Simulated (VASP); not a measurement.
# InPd (R-3m) in VASP: single point with PBEsol

Aim: the single point of InPd with PBEsol.

All numbers are computed with VASP 6.6.1; they aren't measurements. Logs are shortened: lines on timing, memory, paths and dates and some standing lists are left out, and cuts for length are marked.

## 1. The cell of the first run

Symmetry: R-3m, No. 166, trigonal system. The conventional cell has a = 5.486 Å, b = 5.486 Å, c = 4.031 Å, α = 90.00°, β = 90.00°, γ = 120.00°. In (site symmetry -3m) has 2 Pd at 2.02 Å within 2.7 Å. Within 2.7 Å of Pd (site symmetry -3m) lie 2 In at 2.02 Å.

## 2. Single point, PBEsol

Contents of INCAR:

```
SYSTEM = InPd
  PREC = Accurate
  ENCUT = 630
  EDIFF = 1E-6
  ISMEAR = 0
  SIGMA = 0.15
  LREAL = .FALSE.
  LASPH = .TRUE.
  NELM = 120
  ALGO = Normal
  ISIF = 2
  LWAVE = .FALSE.
  LCHARG = .FALSE.
  GGA = PS
  NBANDS = 22
  GGA_COMPAT = .FALSE.
```

Contents of KPOINTS:

```
Automatic mesh
0
G
  16 16 16
  0 0 0
```

Contents of POSCAR:

```
InPd
1.0
    3.3620152416     -0.5172331141     -0.5172331141
   -0.5172331141      3.3620152416     -0.5172331141
   -0.5172331141     -0.5172331141      3.3620152416
In Pd
1 1
Direct
    0.0000000000      0.0000000000      0.0000000000
    0.5000000000      0.5000000000      0.5000000000
```

Potentials or basis: VASP PAW PBE potentials, release 64 (In_d, Pd_sv_GW).

Launch:

```
$ cat potpaw_PBE.64/In_d/POTCAR potpaw_PBE.64/Pd_sv_GW/POTCAR > POTCAR
$ mpirun -np 1 vasp_std > vasp.out
```

OUTCAR:

```text
SYSTEM = InPd
   PREC = Accurate
   ENCUT = 630
   EDIFF = 1E-6
   ISMEAR = 0
   LREAL = .FALSE.
   LASPH = .TRUE.
   NELM = 120
   ISIF = 2
   GGA = PS

 ion  position               nearest neighbor table
   1  0.000  0.000  0.000-   2 2.02   2 2.02   2 3.24   2 3.24   2 3.24   2 3.24   2 3.24   2 3.24

   2  0.500  0.500  0.500-   1 2.02   1 2.02   1 3.24   1 3.24   1 3.24   1 3.24   1 3.24   1 3.24

  LATTYP: Found a trigonal (rhomboedric) cell.
 ALAT       =     3.4406695095
 COS(alpha) =    -0.2711864407

  Lattice vectors:

 A1 = (   3.3620152416,  -0.5172331141,  -0.5172331141)
 A2 = (  -0.5172331141,   3.3620152416,  -0.5172331141)
 A3 = (  -0.5172331141,  -0.5172331141,   3.3620152416)

Analysis of symmetry for initial positions (statically):
=====================================================================
 Subroutine PRICEL returns:
 Original cell was already a primitive cell.

 Routine SETGRP: Setting up the symmetry group for a
 trigonal (rhombohedral) supercell.

 Subroutine GETGRP returns: Found 12 space group operations
 (whereof 12 operations were pure point group operations)
 out of a pool of 12 trial point group operations.

The static configuration has the point symmetry D_3d.

Analysis of symmetry for dynamics (positions and initial velocities):
=====================================================================
 Subroutine PRICEL returns:
 Original cell was already a primitive cell.

 Routine SETGRP: Setting up the symmetry group for a
 trigonal (rhombohedral) supercell.

 Subroutine GETGRP returns: Found 12 space group operations
 (whereof 12 operations were pure point group operations)
 out of a pool of 12 trial point group operations.

The dynamic configuration has the point symmetry D_3d.

 Subroutine INISYM returns: Found 12 space group operations
 (whereof 12 operations are pure point group operations),
 and found     1 'primitive' translations

----------------------------------------------------------------------------------------

                                     Primitive cell

  volume of cell :      35.0263

  direct lattice vectors                    reciprocal lattice vectors
     3.362015242 -0.517233114 -0.517233114     0.315066763  0.057284866  0.057284866
    -0.517233114  3.362015242 -0.517233114     0.057284866  0.315066763  0.057284866
    -0.517233114 -0.517233114  3.362015242     0.057284866  0.057284866  0.315066763

  length of vectors
     3.440669509  3.440669509  3.440669509     0.325315504  0.325315504  0.325315504

[... 72 lines left out ...]
   ISTART =      0    job   : 0-new  1-cont  2-samecut
   ICHARG =      2    charge: 1-file 2-atom 10-const
   ISPIN  =      1    spin polarized calculation?
   LNONCOLLINEAR =      F non collinear calculations
   LSORBIT =      F    spin-orbit coupling
   LASPH  =      T    aspherical Exc in radial PAW
   ENCUT  =  630.0 eV  46.30 Ry    6.80 a.u.   7.04  7.04  7.04*2*pi/ulx,y,z
   NELM   =    120;   NELMIN=  2; NELMDL= -5     # of ELM steps
   EDIFF  = 0.1E-05   stopping-criterion for ELM
   LREAL  =      F    real-space projection
   EDIFFG = 0.1E-04   stopping-criterion for IOM
   NSW    =      0    number of steps for IOM
   IBRION =     -1    ionic relax: 0-MD 1-quasi-New 2-CG
   NFREE  =      0    steps in history (QN), initial steepest desc. (CG)
   ISIF   =      2    stress and relaxation
   ISYM   =      2    0-nonsym 1-usesym 2-fastsym
   POTIM  = 0.5000    time-step for ionic-motion
   TEBEG  =    0.0;   TEEND  =   0.0 temperature during run
   PSTRESS=    0.0 pullay stress
   NELECT =      31.0000    total number of electrons
   NUPDOWN=      -1.0000    fix difference up-down
   EMIN   =  10.00;   EMAX   =-10.00  energy-range for DOS
   EFERMI =   0.00;   METHOD = LEGACY
   ISMEAR =     0;   SIGMA  =   0.15  broadening in eV -4-tet -1-fermi 0-gaus
   EFERMI_NEDOS =   21; number of points for ismear=-14 and -15
   IALGO  =     38    algorithm
   IMIX   =      4    mixing-type and parameters
     AMIX     =   0.40;   BMIX     =  1.00
     AMIX_MAG =   1.60;   BMIX_MAG =  1.00
  volume/ion in A,a.u.               =      17.51       118.18
  Fermi-wavevector in a.u.,A,eV,Ry     =   1.571800  2.970272 33.613962  2.470556
  Thomas-Fermi vector in A             =   2.673330
   LORBIT       =      0    0 simple, 1 ext, 2 COOP (PROOUT), +10 PAW based schemes
   GGA     = PS    functional components
   LHFCALC =     F    Hartree Fock is set to
   AEXX    =    0.0000 exact exchange contribution
   IVDW    =     0    specifies the selected vdW correction
   LEPSILON=     F    determine dielectric tensor
   LRPA    =     F    only Hartree local field effects (RPA)
 non-spin polarized calculation
 Gauss-broadening in eV      SIGMA  =   0.15
  energy-cutoff  :      630.00
  volume of cell :       35.03
 maximum number of plane-waves:      1282
   NGX = 15   NGY = 15   NGZ = 15

 number of electron      30.9999987 magnetization

 Free energy of the ion-electron system (eV)
  ---------------------------------------------------
  ext. energy  EPLUGINS =         0.00000000
  ---------------------------------------------------
  free energy    TOTEN  =        -1.58984019 eV

  energy without entropy =       -1.58169220  energy(sigma->0) =       -1.58576620

 E-fermi :   9.8311     XC(G=0): -12.2911

 val. band max:        9.8309129015   @ k =   0.2500   0.1250   0.1250
 cond. band min:       9.8371060312   @ k =   0.4375   0.3750   0.3125
 fundamental gap:      0.0061931298
 Fermi energy:         9.8310953785

 k-point     1 :       0.0000    0.0000    0.0000
  band No.  band energies     occupation
      1     -75.1400      2.00000
      2     -41.7564      2.00000
      3     -40.6490      2.00000
      4     -40.6490      2.00000
      5      -6.8938      2.00000
      6      -5.8563      2.00000
[... 589 lines left out ...]
     21      20.7748      0.00000
     22      21.8869      0.00000

 [... further k-points ...]
[... 5 lines left out ...]
  --------------------------------------------------------------------------------------
  -------------------------------------------------------------------------------------
  Total       20.0716674     20.0716674     20.0716674     21.0519216     21.0519216     21.0519216
  in kB      918.1212316    918.1212316    918.1212316    962.9601651    962.9601651    962.9601651
  external PRESSURE =     918.1212316 kB  Pullay stress =       0.0000000 kB

 VOLUME and BASIS-vectors are now :
 -----------------------------------------------------------------------------
  energy-cutoff  :      630.00
  volume of cell :       35.03
      direct lattice vectors                 reciprocal lattice vectors
     3.362015242 -0.517233114 -0.517233114     0.315066763  0.057284866  0.057284866
    -0.517233114  3.362015242 -0.517233114     0.057284866  0.315066763  0.057284866
    -0.517233114 -0.517233114  3.362015242     0.057284866  0.057284866  0.315066763

 POSITION                                       TOTAL-FORCE (eV/Angst)
 -----------------------------------------------------------------------------------
      0.00000      0.00000      0.00000        -0.000000      0.000000      0.000000
      1.16377      1.16377      1.16377         0.000000     -0.000000      0.000000
 -----------------------------------------------------------------------------------
    total drift:                               -0.000000      0.000000      0.000000

  FREE ENERGIE OF THE ION-ELECTRON SYSTEM (eV)
  ---------------------------------------------------
  free  energy   TOTEN  =        -1.5898401929 eV

  energy  without entropy=       -1.5816922035  energy(sigma->0) =       -1.58576620
```

stdout:

```text
POSCAR found type information on POSCAR InPd
 POSCAR found :  2 types and       2 ions
 scaLAPACK will be used
 -----------------------------------------------------------------------------
|                                                                             |
|                                                                             |
|     You enforced a specific xc type in the INCAR file but a different       |
|     I HOPE YOU KNOW WHAT YOU ARE DOING!                                     |
|                                                                             |
 -----------------------------------------------------------------------------

 LDA part: xc-table for (Slater+PW92), standard interpolation
 POSCAR, INCAR and KPOINTS ok, starting setup
 FFT: planning ... GRIDC
 FFT: planning ... GRID_SOFT
 FFT: planning ... GRID
 WAVECAR not read
 entering main loop
```

It took 6.2 min on 1 thread of Intel Xeon Platinum 8375C at 2.90GHz (Ice Lake), shared host; peak memory 0.6 GiB.

Results:

```
Free energy            : -1.5898 eV
Pressure               : 91.8 GPa
Band gap on the k mesh : zero (an odd number of electrons rules out a gap without spin polarisation)
```

Caveat: the cell stands under pressure; the PAW data sets were made with another functional, which shifts forces and pressure a little; spin-orbit coupling is left out, which moves the levels of the heavy elements.
